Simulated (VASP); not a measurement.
# Si16HC16 (a cell with a defect) in VASP: single point with PBE

Aim: the single point of Si16HC16 (a cell with a defect) with PBE.

Program: VASP 6.6.1. These are calculated values, not measurements. Logs are shortened: lines on timing, memory, paths and dates and some standing lists are left out, and cuts for length are marked.

### 1 The cell of the first run

The cell holds a defect, 33 atoms: a = 6.188 Å, b = 6.188 Å, c = 10.129 Å, α = 90.00°, β = 90.00°, γ = 120.00°.

### 2 Single point, PBE

INCAR

```
SYSTEM = Si16HC16
PREC     = Accurate       ! precision mode
ENCUT    = 520            ! plane-wave cutoff, eV
EDIFF    = 1E-6           ! SCF threshold, eV
ISMEAR   = -1             ! smearing method
SIGMA    = 0.01           ! smearing width, eV
LREAL    = Auto         
LASPH    = .TRUE.         ! aspherical terms in the spheres
NELM     = 120            ! most SCF steps
ALGO     = Normal         ! electronic algorithm
ISIF     = 2              ! what is computed and relaxed
LWAVE    = .FALSE.        ! write WAVECAR
LCHARG   = .FALSE.        ! write CHGCAR
GGA      = PE             ! functional
NBANDS   = 86             ! bands
NELECT   = 128.0        
GGA_COMPAT= .FALSE.
```

KPOINTS

```
Automatic mesh
0
G
  1 1 1
  0 0 0
```

POSCAR

```
Si16HC16
1.0
    6.1879230300      0.0000000600      0.0000000000
   -3.0939615600      5.3588985100      0.0000000000
    0.0000000000      0.0000000000     10.1287833600
Si C H
16 16 1
Direct
    0.3285010868      0.1618828904      0.9372277659
    0.1667328477      0.3333991093      0.4319606654
    0.0008265572      0.0070979138      0.6822807591
   -0.0041889982     -0.0034635849      0.1882413645
    0.3284658073      0.6665125256      0.9371968639
    0.1663353938      0.8331770011      0.4357843231
    0.0006917966      0.4936482740      0.6822059229
   -0.0042233514      0.4992848801      0.1882301094
    0.8269575299      0.1634983288      0.9356672626
    0.6647999387      0.3299187243      0.4362402515
    0.4965574286     -0.0018765106      0.6864947894
    0.4968277806     -0.0016270190      0.1868938186
    0.8265802670      0.6633508628      0.9541283150
    0.6648371433      0.8348620433      0.4362227765
    0.4758329933      0.4877248499      0.6878861708
    0.4984388142      0.4991842941      0.1882588394
    0.3262692794      0.1627302661      0.7496985304
    0.1635452611      0.3318019527      0.2404865336
    0.0014121081      0.0039215148      0.4946013575
   -0.0068595281     -0.0056119741     -0.0033547958
    0.3262222751      0.6631874020      0.7496641729
    0.1643313622      0.8321751162      0.2465527113
    0.0013435842      0.4975039171      0.4945598915
   -0.0068924455      0.4988165003     -0.0033933987
    0.8316022411      0.1657663321      0.7478026463
    0.6630767996      0.3312801981      0.2473271380
    0.4973551664     -0.0013751016      0.4986169435
    0.4959643844     -0.0020700205     -0.0025359413
    0.8283729046      0.6641788315      0.7148123069
    0.6631159785      0.8317151280      0.2473296062
    0.4965739858      0.4982303668      0.4983365544
    0.4964603818      0.4982087205     -0.0032336559
    0.7744838250      0.6380807450      0.6097726430
```

Potentials or basis: VASP PAW PBE potentials, release 64 (Si, C, H).

On the command line:

```
> cat potpaw_PBE.64/Si/POTCAR potpaw_PBE.64/C/POTCAR potpaw_PBE.64/H/POTCAR > POTCAR
> mpirun -np 1 vasp_gam > vasp.out
```

OUTCAR:

```text
SYSTEM = Si16HC16
   PREC = Accurate
   ENCUT = 520
   EDIFF = 1E-6
   ISMEAR = -1
   LREAL = Auto
   LASPH = .TRUE.
   NELM = 120
   ISIF = 2
   GGA = PE
   NELECT = 128.0

 ion  position               nearest neighbor table
   1  0.329  0.162  0.937-  28 1.88  20 1.90  17 1.90  32 1.90   5 3.07  15 3.07   9 3.08  12 3.09
                            13 3.10  13 3.10  11 3.10   4 3.11   9 3.11  16 3.12   5 3.12   3 3.12
   2  0.167  0.333  0.432-  23 1.88  19 1.88  31 1.89  18 1.94  16 3.04   4 3.06   8 3.06  15 3.08
                             7 3.08   3 3.08  14 3.09  10 3.09   6 3.09   6 3.09  10 3.10  14 3.10
   3  0.001  0.007  0.682-  29 1.87  17 1.87  25 1.88  19 1.90  15 2.96   7 3.01  14 3.07   2 3.08
                             6 3.09  11 3.09  11 3.10   9 3.12   1 3.12
   4  0.996  0.997  0.188-  18 1.87  22 1.88  30 1.88  20 1.94  13 2.97   2 3.06  14 3.07   8 3.08
                            16 3.08   6 3.08  12 3.09  12 3.09   1 3.11  16 3.11   8 3.11   9 3.13
   5  0.328  0.667  0.937-  28 1.88  24 1.90  21 1.90  32 1.90   1 3.07  15 3.07   9 3.08  12 3.09
                            13 3.10  11 3.10  13 3.10   8 3.11   9 3.11  16 3.12   1 3.12   7 3.12
   6  0.166  0.833  0.436-  27 1.88  23 1.89  19 1.89  22 1.92  10 3.08  14 3.08   4 3.08   8 3.08
                            12 3.08   7 3.09   3 3.09   2 3.09   2 3.09  11 3.10  14 3.11  10 3.11
   7  0.001  0.494  0.682-  29 1.87  21 1.87  25 1.88  23 1.90  15 2.96   3 3.01  10 3.07   2 3.08
                             6 3.09  11 3.09  11 3.10   9 3.12   5 3.12
   8  0.996  0.499  0.188-  18 1.87  22 1.88  26 1.88  24 1.94  13 2.97   2 3.06  10 3.08   4 3.08
                            16 3.08   6 3.08  12 3.09  12 3.09   5 3.11  16 3.11   4 3.11   9 3.13
   9  0.827  0.163  0.936-  28 1.88  20 1.90  24 1.90  25 1.90   1 3.08   5 3.08  11 3.08  12 3.10
                            13 3.10  13 3.10   5 3.11   1 3.11   3 3.12   7 3.12   8 3.13   4 3.13
  10  0.665  0.330  0.436-  27 1.88  23 1.90  31 1.91  26 1.91  14 3.06   7 3.07   8 3.08   6 3.08
                            12 3.09  16 3.09   2 3.09   2 3.10  11 3.10   6 3.11  14 3.12
  11  0.497  0.998  0.686-  25 1.90  27 1.90  17 1.91  21 1.91   9 3.08   3 3.09   7 3.09   6 3.10
                            14 3.10   7 3.10  15 3.10   3 3.10  15 3.10  10 3.10   5 3.10   1 3.10
  12  0.497  0.998  0.187-  22 1.88  26 1.89  30 1.89  28 1.92   6 3.08  14 3.09  10 3.09   1 3.09
                             5 3.09   4 3.09   8 3.09  16 3.09  16 3.09   8 3.09   4 3.09   9 3.10
  13  0.827  0.663  0.954-  32 1.82  20 1.83  24 1.83  29 2.42  16 2.95   4 2.97   8 2.97   5 3.10
                             1 3.10   9 3.10   9 3.10   1 3.10   5 3.10
  14  0.665  0.835  0.436-  27 1.88  19 1.90  31 1.91  30 1.91  10 3.06   3 3.07   4 3.07   6 3.08
                            12 3.09  16 3.09   2 3.09  11 3.10   2 3.10   6 3.11  10 3.12
  15  0.476  0.488  0.688-  33 1.79  17 1.85  21 1.85  29 1.91  31 1.92   3 2.96   7 2.96   1 3.07
                             5 3.07   2 3.08  11 3.10  11 3.10
  16  0.498  0.499  0.188-  18 1.87  30 1.88  26 1.88  32 1.94  13 2.95   2 3.04   8 3.08   4 3.08
                            10 3.09  14 3.09  12 3.09  12 3.09   4 3.11   8 3.11   1 3.12   5 3.12
  17  0.326  0.163  0.750-  15 1.85   3 1.87   1 1.90  11 1.91
  18  0.164  0.332  0.240-  16 1.87   8 1.87   4 1.87   2 1.94
  19  0.001  0.004  0.495-   2 1.88   6 1.89  14 1.90   3 1.90
  20  0.993  0.994  0.997-  13 1.83   1 1.90   9 1.90   4 1.94
  21  0.326  0.663  0.750-  15 1.85   7 1.87   5 1.90  11 1.91
  22  0.164  0.832  0.247-   4 1.88   8 1.88  12 1.88   6 1.92
  23  0.001  0.498  0.495-   2 1.88   6 1.89  10 1.90   7 1.90
  24  0.993  0.499  0.997-  13 1.83   5 1.90   9 1.90   8 1.94
  25  0.832  0.166  0.748-   3 1.88   7 1.88  11 1.90   9 1.90
  26  0.663  0.331  0.247-  16 1.88   8 1.88  12 1.89  10 1.91
  27  0.497  0.999  0.499-  14 1.88  10 1.88   6 1.88  11 1.90
  28  0.496  0.998  0.997-   1 1.88   5 1.88   9 1.88  12 1.92
  29  0.828  0.664  0.715-  33 1.10   7 1.87   3 1.87  15 1.91  13 2.42
  30  0.663  0.832  0.247-  16 1.88   4 1.88  12 1.89  14 1.91
  31  0.497  0.498  0.498-   2 1.89  10 1.91  14 1.91  15 1.92
  32  0.496  0.498  0.997-  13 1.82   5 1.90   1 1.90  16 1.94
  33  0.774  0.638  0.610-  29 1.10  15 1.79

  LATTYP: Found a hexagonal cell.
 ALAT       =     6.1879230300
 C/A-ratio  =     1.6368631786

  Lattice vectors:

 A1 = (   6.1879230300,   0.0000000600,   0.0000000000)
 A2 = (  -3.0939615600,   5.3588985100,   0.0000000000)
 A3 = (   0.0000000000,   0.0000000000,  10.1287833600)

Analysis of symmetry for initial positions (statically):
=====================================================================
 Subroutine PRICEL returns:
 Original cell was already a primitive cell.

 Routine SETGRP: Setting up the symmetry group for a
 hexagonal supercell.

 Subroutine GETGRP returns: Found  1 space group operations
 (whereof  1 operations were pure point group operations)
 out of a pool of 24 trial point group operations.

The static configuration has the point symmetry C_1 .

Analysis of symmetry for dynamics (positions and initial velocities):
=====================================================================
 Subroutine PRICEL returns:
 Original cell was already a primitive cell.

 Routine SETGRP: Setting up the symmetry group for a
 hexagonal supercell.

[... 101 lines left out ...]
 generate k-points for:    1    1    1

 Generating k-lattice:

  Cartesian coordinates                     Fractional coordinates (reciprocal lattice)
     0.161605112  0.093302757  0.000000000     1.000000000  0.000000000  0.000000000
    -0.000000002  0.186605511  0.000000000     0.000000000  1.000000000  0.000000000
     0.000000000  0.000000000  0.098728541     0.000000000  0.000000000  1.000000000

  Length of vectors
     0.186605511  0.186605511  0.098728541

  Shift w.r.t. Gamma in fractional coordinates (k-lattice)
     0.000000000  0.000000000  0.000000000

 Subroutine IBZKPT returns following result:
 ===========================================

 Found      1 irreducible k-points:

 Following reciprocal coordinates:
            Coordinates               Weight
  0.000000  0.000000  0.000000      1.000000
   k-points           NKPTS =      1   k-points in BZ     NKDIM =      1   number of bands    NBANDS=     86
   number of dos      NEDOS =    301   number of ions     NIONS =     33
   total plane-waves  NPLWV = 184320
   dimension x,y,z NGX =    48 NGY =   48 NGZ =   80
   dimension x,y,z NGXF=    96 NGYF=   96 NGZF=  160
   ions per type =              16  16   1
   NGX,Y,Z   is equivalent  to a cutoff of  12.90, 12.90, 13.13 a.u.
   NGXF,Y,Z  is equivalent  to a cutoff of  25.79, 25.79, 26.26 a.u.
 SYSTEM =  Si16HC16
   PREC   = accura    normal or accurate (medium, high low for compatibility)
   ISTART =      0    job   : 0-new  1-cont  2-samecut
   ICHARG =      2    charge: 1-file 2-atom 10-const
   ISPIN  =      1    spin polarized calculation?
   LNONCOLLINEAR =      F non collinear calculations
   LSORBIT =      F    spin-orbit coupling
   LASPH  =      T    aspherical Exc in radial PAW
   ENCUT  =  520.0 eV  38.22 Ry    6.18 a.u.  11.51 11.51 18.83*2*pi/ulx,y,z
   NELM   =    120;   NELMIN=  2; NELMDL= -5     # of ELM steps
   EDIFF  = 0.1E-05   stopping-criterion for ELM
   LREAL  =      T    real-space projection
   EDIFFG = 0.1E-04   stopping-criterion for IOM
   NSW    =      0    number of steps for IOM
   IBRION =     -1    ionic relax: 0-MD 1-quasi-New 2-CG
   NFREE  =      0    steps in history (QN), initial steepest desc. (CG)
   ISIF   =      2    stress and relaxation
   ISYM   =      2    0-nonsym 1-usesym 2-fastsym
   POTIM  = 0.5000    time-step for ionic-motion
   TEBEG  =    0.0;   TEEND  =   0.0 temperature during run
   PSTRESS=    0.0 pullay stress
   NELECT =     128.0000    total number of electrons
   NUPDOWN=      -1.0000    fix difference up-down
   EMIN   =  10.00;   EMAX   =-10.00  energy-range for DOS
   EFERMI =   0.00;   METHOD = LEGACY
   ISMEAR =    -1;   SIGMA  =   0.01  broadening in eV -4-tet -1-fermi 0-gaus
   EFERMI_NEDOS =   21; number of points for ismear=-14 and -15
   IALGO  =     38    algorithm
   IMIX   =      4    mixing-type and parameters
     AMIX     =   0.40;   BMIX     =  1.00
     AMIX_MAG =   1.60;   BMIX_MAG =  1.00
  volume/ion in A,a.u.               =      10.18        68.68
  Fermi-wavevector in a.u.,A,eV,Ry     =   1.186913  2.242940 19.167379  1.408763
  Thomas-Fermi vector in A             =   2.323076
   LORBIT       =      0    0 simple, 1 ext, 2 COOP (PROOUT), +10 PAW based schemes
   GGA     = PE    functional components
   LHFCALC =     F    Hartree Fock is set to
   AEXX    =    0.0000 exact exchange contribution
   IVDW    =     0    specifies the selected vdW correction
   LEPSILON=     F    determine dielectric tensor
   LRPA    =     F    only Hartree local field effects (RPA)
 non-spin polarized calculation
  energy-cutoff  :      520.00
  volume of cell :      335.88
 maximum number of plane-waves:      4519
 NGX is ok and might be reduce to    48

 number of electron     128.0000001 magnetization

 Free energy of the ion-electron system (eV)
  ---------------------------------------------------
  ext. energy  EPLUGINS =         0.00000000
  ---------------------------------------------------
  free energy    TOTEN  =      -231.45315775 eV

  energy without entropy =     -231.45315775  energy(sigma->0) =     -231.45315775

 E-fermi :   8.5641     XC(G=0): -11.2091

 val. band max:        8.2547356333   @ k =   0.0000   0.0000   0.0000
 cond. band min:       9.9078477096   @ k =   0.0000   0.0000   0.0000
 fundamental gap:      1.6531120763
 Fermi energy:         8.5641008733

 k-point     1 :       0.0000    0.0000    0.0000
  band No.  band energies     occupation
      1      -7.3932      2.00000
      2      -6.3794      2.00000
      3      -5.9365      2.00000
      4      -4.5198      2.00000
      5      -3.7985      2.00000
      6      -3.7882      2.00000
[... 68 lines left out ...]
     75      12.8015      0.00000
     76      12.8102      0.00000
 [bands above 76 left out]

------------------------ aborting loop because EDIFF is reached ----------------------------------------

  FORCE on cell =-STRESS in cart. coord.  units (eV):
  Direction    XX          YY          ZZ          XY          YZ          ZX
  --------------------------------------------------------------------------------------
  -------------------------------------------------------------------------------------
  Total       12.2029907     11.4323916    -21.3555904      0.7214029     -0.3355933     -0.6157227
  in kB       58.2102071     54.5343264   -101.8695636      3.4412066     -1.6008335     -2.9370954
  external PRESSURE =       3.6249899 kB  Pullay stress =       0.0000000 kB

 VOLUME and BASIS-vectors are now :
 -----------------------------------------------------------------------------
  energy-cutoff  :      520.00
  volume of cell :      335.88
      direct lattice vectors                 reciprocal lattice vectors
     6.187923030  0.000000060  0.000000000     0.161605112  0.093302757  0.000000000
    -3.093961560  5.358898510  0.000000000    -0.000000002  0.186605511  0.000000000
     0.000000000  0.000000000 10.128783360     0.000000000  0.000000000  0.098728541

 POSITION                                       TOTAL-FORCE (eV/Angst)
 -----------------------------------------------------------------------------------
      1.53188      0.86751      9.49298         0.003016      0.000309     -0.017927
      0.00021      1.78665      4.37524        -0.042630     -0.026027     -0.012518
     -0.01685      0.03804      6.91067         0.011595      0.030895     -0.016263
      3.07876      5.34034      1.90666        -0.014339     -0.014545      0.031582
     -0.02964      3.57177      9.49266         0.001641      0.002760     -0.017504
     -1.54855      4.46491      4.41397        -0.016988     -0.010414      0.035159
[... 25 lines left out ...]
      1.53062      2.66985     10.09603        -0.008331     -0.004661      0.021235
      2.81825      3.41941      6.17625         0.420344      0.236365      0.088694
 -----------------------------------------------------------------------------------
    total drift:                                0.098735      0.062386      0.028057

  FREE ENERGIE OF THE ION-ELECTRON SYSTEM (eV)
  ---------------------------------------------------
  free  energy   TOTEN  =      -231.4531577519 eV

  energy  without entropy=     -231.4531577519  energy(sigma->0) =     -231.45315775
```

Wall time 1.7 min (1 thread of Intel Xeon (Emerald Rapids), shared host); peak memory 0.39 GiB.

What came out:

* Free energy: -231.4532 eV
* Largest force: 0.490 eV/Å

Forces in eV/Å, atoms in the order of the input:
```
Si   0.003  0.000 -0.018
Si  -0.043 -0.026 -0.013
Si   0.012  0.031 -0.016
Si  -0.014 -0.015  0.032
Si   0.002  0.003 -0.018
Si  -0.017 -0.010  0.035
Si   0.032 -0.005 -0.016
Si  -0.019 -0.006  0.032
Si  -0.015 -0.009 -0.003
Si  -0.075 -0.002  0.031
Si  -0.006 -0.002  0.012
Si  -0.008 -0.005  0.010
Si  -0.010 -0.007  0.252
Si  -0.039 -0.066  0.032
Si   0.011  0.011 -0.148
Si  -0.010 -0.006  0.042
C    0.003  0.038 -0.004
C   -0.019 -0.012 -0.076
C   -0.032 -0.037 -0.011
C   -0.002 -0.004 -0.003
C    0.031 -0.012 -0.004
C   -0.002 -0.002  0.016
C   -0.047 -0.010 -0.013
C   -0.004  0.000 -0.002
C    0.014  0.009  0.022
C   -0.005 -0.007  0.003
C    0.001  0.003  0.028
C   -0.006 -0.004 -0.007
C    0.043  0.025 -0.180
C   -0.010 -0.001  0.003
C   -0.181 -0.105 -0.129
C   -0.008 -0.005  0.021
H    0.420  0.236  0.089
```

Levels at points of the mesh, in eV from the Fermi level:
| k point | band 60 | band 61 | band 62 | band 63 | band 64 | band 65 | band 66 | band 67 | band 68 | band 69 |
| --- | --- | --- | --- | --- | --- | --- | --- | --- | --- | --- |
| (0.00, 0.00, 0.00) | -1.01 | -0.98 | -0.36 | -0.33 | -0.31 | 1.34 | 1.70 | 1.94 | 1.95 | 1.97 |

Caveat: the k points lie up to 1.17 Å⁻¹ apart, too coarse for converged energies, forces and pressures; the cell carries a net charge on a neutralising background, which shifts energy and pressure; the cell is charged against a uniform background, so pressure and absolute levels hang on convention.
